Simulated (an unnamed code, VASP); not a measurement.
**Two plane-wave programs on Al**

```
CELL_PARAMETERS angstrom
4.04081 0.00000 0.00000
0.00000 6.38908 0.00000
0.00000 0.00000 13.26064
ATOMIC_POSITIONS crystal
Al 0.00000 0.99433 0.02400
Al 0.50000 0.31941 0.06151
Al 0.00000 0.61117 0.13160
Al 0.50000 0.90749 0.17265
Al 0.00000 0.20395 0.21840
Al 0.50000 0.50000 0.27409
Al 0.00000 0.79605 0.32978
Al 0.50000 0.09251 0.37553
Al 0.00000 0.38883 0.41658
Al 0.50000 0.68059 0.48667
Al 0.00000 0.00567 0.52418
Al 0.00000 0.41706 0.62136
Al 0.50000 0.10562 0.67398
Al 0.00000 0.80126 0.71576
Al 0.50000 0.50000 0.77409
Al 0.00000 0.19874 0.83242
Al 0.50000 0.89438 0.87421
Al 0.00000 0.58294 0.92682
```

Alike in both runs: functional PBE; k mesh 7 × 4 × 4; occupations methfessel-paxton of order 1, width 0.1 eV; no spin polarisation.

The unnamed code relaxed the structure, and its values are those at the end. VASP's run is a single point on that final structure, the one shown.

|  | VASP | unnamed code |
| --- | --- | --- |
| version | VASP 6.6.1 | unnamed code |
| potentials or method | VASP PAW PBE potentials, release 64 (Al) | scalar-relativistic, plane waves, PAW |
| plane-wave cutoff (eV) | 400 | 420 |
| valence electrons in the cell | 54 | 54 |

```tsv
	VASP	unnamed code	unnamed code less VASP
gap on the k mesh at the Fermi level (eV)	none	none	-
rms of the force components (eV/Å)	0.008	0.008	0.0000
```

A gap of «none» marks a metal or a gap that the smearing closes. The functional is the same, so the differences come from potentials, cutoffs and numerics. The unnamed code's warnings: structure snapped to symmetry.

Run times:

|  | unnamed code | VASP |
| --- | --- | --- |
| wall time | 31 s | not given |
| run on | 4 threads | 1 core |
| processor | Intel Xeon Platinum 8375C (Ice Lake) | AMD EPYC 7R13 |
| launch command | `dft run input.yaml --threads 4 --pin off --max-ram 10240MiB --backend cpu --events-out ev --progress --plain --runs-dir out` | `mpirun -np 1 vasp_std > vasp.out` |

Each time is that of a single run on a shared host, so it is rough. The unnamed code's time covers its whole relaxation, of 4 steps. The unnamed code was a development build.
